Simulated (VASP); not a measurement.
# HgTe (I-4m2) in VASP: notebook

HgTe is run at these levels: LDA; tasks: single point.

Program: VASP 6.6.1. These are calculated values, not measurements. Logs are shortened: lines on timing, memory, paths and dates and some standing lists are left out, and cuts for length are marked.

### 1 The cell of the first run

It takes space group I-4m2 (No. 119, tetragonal). The conventional cell has a = 6.091 Å, b = 6.091 Å, c = 3.119 Å, α = 90.00°, β = 90.00°, γ = 90.00°. Within 4.1 Å of Hg (site symmetry -4m2) lie 2 Hg at 3.12 Å and 8 Te at 3.14 to 3.84 Å. Te (site symmetry -4m2) has 2 Te at 3.12 Å and 8 Hg at 3.14 to 3.84 Å within 4.1 Å.

### 2 Single point, LDA

File INCAR:

```
PREC = Accurate
ENCUT = 500
EDIFF = 1E-6
ISMEAR = -1
SIGMA = 0.1
LREAL = F
LASPH = T
NELM = 120
ALGO = Normal
ISIF = 2
LWAVE = F
LCHARG = T
LELF = T
LVHAR = T
NBANDS = 16
GGA_COMPAT = F
```

File KPOINTS:

```
regular mesh
0
Gamma
  6 6 6
```

File POSCAR:

```
HgTe
1.0
   -3.0456030000      3.0456030000      1.5594100000
    3.0456030000     -3.0456030000      1.5594100000
    3.0456030000      3.0456030000     -1.5594100000
Hg Te
1 1
Direct
    0.2500000000      0.7500000000      0.5000000000
    0.0000000000      0.0000000000      0.0000000000
```

Potentials or basis: VASP PAW LDA potentials, release 64 (Hg, Te).

Command:

```sh
$ cat potpaw_LDA.64/Hg/POTCAR potpaw_LDA.64/Te/POTCAR > POTCAR
$ mpirun -np 1 vasp_std > vasp.out
```

OUTCAR:

```text
PREC = Accurate
   ENCUT = 500
   EDIFF = 1E-6
   ISMEAR = -1
   LREAL = F
   LASPH = T
   NELM = 120
   ISIF = 2

 ion  position               nearest neighbor table
   1  0.250  0.750  0.500-   2 3.14   2 3.14   2 3.14   2 3.14
   2  0.000  0.000  0.000-   1 3.14   1 3.14   1 3.14   1 3.14

  LATTYP: Found a body centered tetragonal cell.
 ALAT       =     6.0912060000
 C/A-ratio  =     0.5120201156

  Lattice vectors:

 A1 = (  -3.0456030000,   3.0456030000,   1.5594100000)
 A2 = (   3.0456030000,  -3.0456030000,   1.5594100000)
 A3 = (   3.0456030000,   3.0456030000,  -1.5594100000)

Analysis of symmetry for initial positions (statically):
=====================================================================
 Subroutine PRICEL returns:
 Original cell was already a primitive cell.

 Routine SETGRP: Setting up the symmetry group for a
 body centered tetragonal supercell.

 Subroutine GETGRP returns: Found  8 space group operations
 (whereof  8 operations were pure point group operations)
 out of a pool of 16 trial point group operations.

The static configuration has the point symmetry D_2d.

Analysis of symmetry for dynamics (positions and initial velocities):
=====================================================================
 Subroutine PRICEL returns:
 Original cell was already a primitive cell.

 Routine SETGRP: Setting up the symmetry group for a
 body centered tetragonal supercell.

 Subroutine GETGRP returns: Found  8 space group operations
 (whereof  8 operations were pure point group operations)
 out of a pool of 16 trial point group operations.

The dynamic configuration has the point symmetry D_2d.

 Subroutine INISYM returns: Found  8 space group operations
 (whereof  8 operations are pure point group operations),
 and found     1 'primitive' translations

----------------------------------------------------------------------------------------

                                     Primitive cell

  volume of cell :      57.8585

  direct lattice vectors                    reciprocal lattice vectors
    -3.045603000  3.045603000  1.559410000     0.000000000  0.164171102  0.320634086
     3.045603000 -3.045603000  1.559410000     0.164171102  0.000000000  0.320634086
     3.045603000  3.045603000 -1.559410000     0.164171102  0.164171102  0.000000000

  length of vectors
     4.580737366  4.580737366  4.580737366     0.360219888  0.360219888  0.232172999

  position of ions in fractional coordinates (direct lattice)
     0.250000000  0.750000000  0.500000000
     0.000000000  0.000000000  0.000000000

  ion indices of the primitive-cell ions
   primitive index   ion index
                 1           1
                 2           2

----------------------------------------------------------------------------------------

 KPOINTS: regular mesh

Automatic generation of k-mesh.
 Grid dimensions read from file:
 generate k-points for:    6    6    6

 Generating k-lattice:

  Cartesian coordinates                     Fractional coordinates (reciprocal lattice)
     0.000000000  0.027361850  0.053439014     0.166666667  0.000000000  0.000000000
     0.027361850  0.000000000  0.053439014     0.000000000  0.166666667  0.000000000
     0.027361850  0.027361850  0.000000000     0.000000000  0.000000000  0.166666667

  Length of vectors
     0.060036648  0.060036648  0.038695500

  Shift w.r.t. Gamma in fractional coordinates (k-lattice)
     0.000000000  0.000000000  0.000000000

 Subroutine IBZKPT returns following result:
 ===========================================

 Found     30 irreducible k-points:

 Following reciprocal coordinates:
            Coordinates               Weight
  0.000000  0.000000  0.000000      1.000000
  0.166667  0.000000  0.000000      8.000000
  0.333333  0.000000  0.000000      8.000000
  0.500000  0.000000  0.000000      4.000000
  0.166667  0.166667  0.000000      8.000000
  0.333333  0.166667  0.000000     16.000000
[... 16 lines left out ...]
 -0.333333 -0.333333  0.166667      8.000000
 -0.166667 -0.333333  0.166667      8.000000
 [... further k-points ...]
   k-points           NKPTS =     30   k-points in BZ     NKDIM =     30   number of bands    NBANDS=     16
   number of dos      NEDOS =    301   number of ions     NIONS =      2
   total plane-waves  NPLWV =  46656
   dimension x,y,z NGX =    36 NGY =   36 NGZ =   36
   dimension x,y,z NGXF=    72 NGYF=   72 NGZF=   72
   ions per type =               1   1
   NGX,Y,Z   is equivalent  to a cutoff of  13.07, 13.07, 13.07 a.u.
   NGXF,Y,Z  is equivalent  to a cutoff of  26.13, 26.13, 26.13 a.u.
 SYSTEM =  unknown system
   PREC   = accura    normal or accurate (medium, high low for compatibility)
   ISTART =      0    job   : 0-new  1-cont  2-samecut
   ICHARG =      2    charge: 1-file 2-atom 10-const
   ISPIN  =      1    spin polarized calculation?
   LNONCOLLINEAR =      F non collinear calculations
   LSORBIT =      F    spin-orbit coupling
   LASPH  =      T    aspherical Exc in radial PAW
   ENCUT  =  500.0 eV  36.75 Ry    6.06 a.u.   8.35  8.35  8.35*2*pi/ulx,y,z
   NELM   =    120;   NELMIN=  2; NELMDL= -5     # of ELM steps
   EDIFF  = 0.1E-05   stopping-criterion for ELM
   LREAL  =      F    real-space projection
[... 7 lines left out ...]
   TEBEG  =    0.0;   TEEND  =   0.0 temperature during run
   PSTRESS=    0.0 pullay stress
   NELECT =      18.0000    total number of electrons
   NUPDOWN=      -1.0000    fix difference up-down
   EMIN   =  10.00;   EMAX   =-10.00  energy-range for DOS
   EFERMI =   0.00;   METHOD = LEGACY
   ISMEAR =    -1;   SIGMA  =   0.10  broadening in eV -4-tet -1-fermi 0-gaus
   EFERMI_NEDOS =   21; number of points for ismear=-14 and -15
   IALGO  =     38    algorithm
   IMIX   =      4    mixing-type and parameters
     AMIX     =   0.40;   BMIX     =  1.00
     AMIX_MAG =   1.60;   BMIX_MAG =  1.00
  volume/ion in A,a.u.               =      28.93       195.22
  Fermi-wavevector in a.u.,A,eV,Ry     =   1.109286  2.096246 16.742166  1.230515
  Thomas-Fermi vector in A             =   2.245823
   LORBIT       =      0    0 simple, 1 ext, 2 COOP (PROOUT), +10 PAW based schemes
   GGA     = CA    functional components
   LHFCALC =     F    Hartree Fock is set to
   AEXX    =    0.0000 exact exchange contribution
   IVDW    =     0    specifies the selected vdW correction
   LEPSILON=     F    determine dielectric tensor
   LRPA    =     F    only Hartree local field effects (RPA)
 non-spin polarized calculation
  energy-cutoff  :      500.00
  volume of cell :       57.86
 maximum number of plane-waves:      1501
 NGX is ok and might be reduce to    36

 number of electron      18.0000002 magnetization

 Free energy of the ion-electron system (eV)
  ---------------------------------------------------
  ext. energy  EPLUGINS =         0.00000000
  ---------------------------------------------------
  free energy    TOTEN  =        -4.61638893 eV

  energy without entropy =       -4.55795035  energy(sigma->0) =       -4.58716964

 E-fermi :   4.4019     XC(G=0): -10.0938

 val. band max:        4.3732184576   @ k =  -0.1667   0.3333   0.1667
 cond. band min:       4.4150055701   @ k =  -0.3333   0.5000   0.3333
 fundamental gap:      0.0417871125
 Fermi energy:         4.4019447572

 k-point     1 :       0.0000    0.0000    0.0000
  band No.  band energies     occupation
      1      -8.3260      2.00000
      2      -3.0578      2.00000
      3      -2.3654      2.00000
      4      -2.2901      2.00000
      5      -1.8377      2.00000
      6      -1.8377      2.00000
[... 8 lines left out ...]
     15      14.2930      0.00000
     16      15.3421      0.00000

 k-point     2 :       0.1667    0.0000    0.0000
  band No.  band energies     occupation
      1      -7.8942      2.00000
      2      -2.6610      2.00000
      3      -2.3245      2.00000
      4      -2.3138      2.00000
      5      -2.0476      2.00000
      6      -2.0381      2.00000
[... 8 lines left out ...]
     15      13.7189      0.00000
     16      13.8683      0.00000

 k-point     3 :       0.3333    0.0000    0.0000
  band No.  band energies     occupation
      1      -6.7581      2.00000
      2      -2.4744      2.00000
      3      -2.4257      2.00000
      4      -2.2954      2.00000
      5      -2.1410      2.00000
      6      -1.9181      2.00000
[... 8 lines left out ...]
     15      12.2006      0.00000
     16      14.7691      0.00000

 k-point     4 :       0.5000    0.0000    0.0000
  band No.  band energies     occupation
      1      -5.8805      2.00000
      2      -2.6426      2.00000
      3      -2.5254      2.00000
      4      -2.2711      2.00000
      5      -2.0758      2.00000
      6      -1.8768      2.00000
[... 8 lines left out ...]
     15      14.0065      0.00000
     16      14.3945      0.00000

 k-point     5 :       0.1667    0.1667    0.0000
  band No.  band energies     occupation
      1      -6.8305      2.00000
      2      -2.4817      2.00000
      3      -2.4287      2.00000
      4      -2.2862      2.00000
      5      -2.1654      2.00000
      6      -1.8788      2.00000
[... 8 lines left out ...]
     15      12.7872      0.00000
     16      12.9650      0.00000

 k-point     6 :       0.3333    0.1667    0.0000
  band No.  band energies     occupation
      1      -5.8802      2.00000
      2      -2.6954      2.00000
      3      -2.5404      2.00000
      4      -2.2505      2.00000
      5      -2.0850      2.00000
      6      -1.7592      2.00000
[... 8 lines left out ...]
     15      13.4594      0.00000
     16      14.4134      0.00000

 k-point     7 :       0.5000    0.1667    0.0000
  band No.  band energies     occupation
      1      -6.6020      2.00000
      2      -2.5015      2.00000
      3      -2.4053      2.00000
      4      -2.2679      2.00000
      5      -2.1083      2.00000
      6      -1.9953      2.00000
[... 8 lines left out ...]
     15      13.4812      0.00000
     16      14.3452      0.00000

 k-point     8 :      -0.3333    0.1667    0.0000
  band No.  band energies     occupation
      1      -7.7130      2.00000
      2      -2.6724      2.00000
      3      -2.4465      2.00000
      4      -2.3291      2.00000
      5      -2.0368      2.00000
      6      -1.9938      2.00000
[... 8 lines left out ...]
     15      13.8487      0.00000
     16      15.4202      0.00000

 k-point     9 :      -0.1667    0.1667    0.0000
  band No.  band energies     occupation
      1      -8.2179      2.00000
      2      -3.0647      2.00000
      3      -2.3835      2.00000
      4      -2.3647      2.00000
      5      -1.8406      2.00000
      6      -1.8215      2.00000
[... 8 lines left out ...]
     15      15.6384      0.00000
     16      16.0338      0.00000
[... 172 lines left out ...]
 k-point    19 :      -0.1667    0.3333    0.1667
  band No.  band energies     occupation
      1      -7.5872      2.00000
      2      -2.6852      2.00000
      3      -2.4801      2.00000
      4      -2.2772      2.00000
      5      -2.0157      2.00000
      6      -1.9846      2.00000
[... 8 lines left out ...]
     15      14.5703      0.00000
     16      15.4914      0.00000

 k-point    20 :       0.5000    0.5000    0.1667
  band No.  band energies     occupation
      1      -7.8087      2.00000
      2      -3.1099      2.00000
      3      -2.5398      2.00000
      4      -2.4940      2.00000
      5      -1.8061      2.00000
      6      -1.7976      2.00000
[... 8 lines left out ...]
     15      15.1161      0.00000
     16      15.5452      0.00000

 k-point    21 :      -0.3333    0.5000    0.1667
  band No.  band energies     occupation
      1      -7.4512      2.00000
      2      -2.6943      2.00000
      3      -2.4007      2.00000
      4      -2.2656      2.00000
      5      -2.0147      2.00000
      6      -1.9412      2.00000
[... 8 lines left out ...]
     15      15.0466      0.00000
     16      15.5417      0.00000

 k-point    22 :      -0.1667    0.5000    0.1667
  band No.  band energies     occupation
      1      -6.5253      2.00000
      2      -2.4939      2.00000
      3      -2.4819      2.00000
      4      -2.1156      2.00000
      5      -2.0713      2.00000
      6      -1.9904      2.00000
[... 8 lines left out ...]
     15      14.0507      0.00000
     16      15.3309      0.00000

 k-point    23 :      -0.3333   -0.3333    0.1667
  band No.  band energies     occupation
      1      -6.4859      2.00000
      2      -2.5287      2.00000
      3      -2.4663      2.00000
      4      -2.1239      2.00000
      5      -2.0626      2.00000
      6      -1.8794      2.00000
[... 8 lines left out ...]
     15      14.6816      0.00000
     16      15.0264      0.00000

 k-point    24 :      -0.1667   -0.3333    0.1667
  band No.  band energies     occupation
      1      -5.9287      2.00000
      2      -2.6465      2.00000
      3      -2.6297      2.00000
      4      -2.3546      2.00000
      5      -2.0864      2.00000
      6      -1.5710      2.00000
[... 8 lines left out ...]
     15      14.4877      0.00000
     16      15.9907      0.00000

 [... further k-points ...]
[... 5 lines left out ...]
  --------------------------------------------------------------------------------------
  -------------------------------------------------------------------------------------
  Total       -1.6079507     -1.6079507     -1.6750797      0.0000000      0.0000000      0.0000000
  in kB      -44.5262802    -44.5262802    -46.3851715      0.0000000      0.0000000      0.0000000
  external PRESSURE =     -45.1459106 kB  Pullay stress =       0.0000000 kB

 VOLUME and BASIS-vectors are now :
 -----------------------------------------------------------------------------
  energy-cutoff  :      500.00
  volume of cell :       57.86
      direct lattice vectors                 reciprocal lattice vectors
    -3.045603000  3.045603000  1.559410000     0.000000000  0.164171102  0.320634086
     3.045603000 -3.045603000  1.559410000     0.164171102  0.000000000  0.320634086
     3.045603000  3.045603000 -1.559410000     0.164171102  0.164171102  0.000000000

 POSITION                                       TOTAL-FORCE (eV/Angst)
 -----------------------------------------------------------------------------------
      3.04560      0.00000      0.77970        -0.000000      0.000000     -0.000000
      0.00000      0.00000      0.00000         0.000000     -0.000000      0.000000
 -----------------------------------------------------------------------------------
    total drift:                                0.000000     -0.000000      0.000000

  FREE ENERGIE OF THE ION-ELECTRON SYSTEM (eV)
  ---------------------------------------------------
  free  energy   TOTEN  =        -4.6163889266 eV

  energy  without entropy=       -4.5579503547  energy(sigma->0) =       -4.58716964
```

Run time: 30 s. Hardware: 1 thread of Intel Xeon (Emerald Rapids), shared host; peak memory 0.18 GiB.

What came out:

| Quantity | Value |
| --- | --- |
| Free energy | -4.6164 eV |
| Pressure | -4.5 GPa |
| Band gap on the k mesh | zero (bands 9 and 10 overlap by 3.84 eV) |

Stress tensor (GPa, compression positive):
```
-4.45  0.00  0.00
 0.00 -4.45  0.00
 0.00  0.00 -4.64
```

Caveat: the k points lie up to 0.38 Å⁻¹ apart, too coarse for converged energies and pressures of a metal; spin-orbit coupling is left out, which moves the levels of the heavy elements.

(Part 1 of 2 ends here.)

The gap in the log of VASP goes by the Fermi energy; the results here count the filled bands.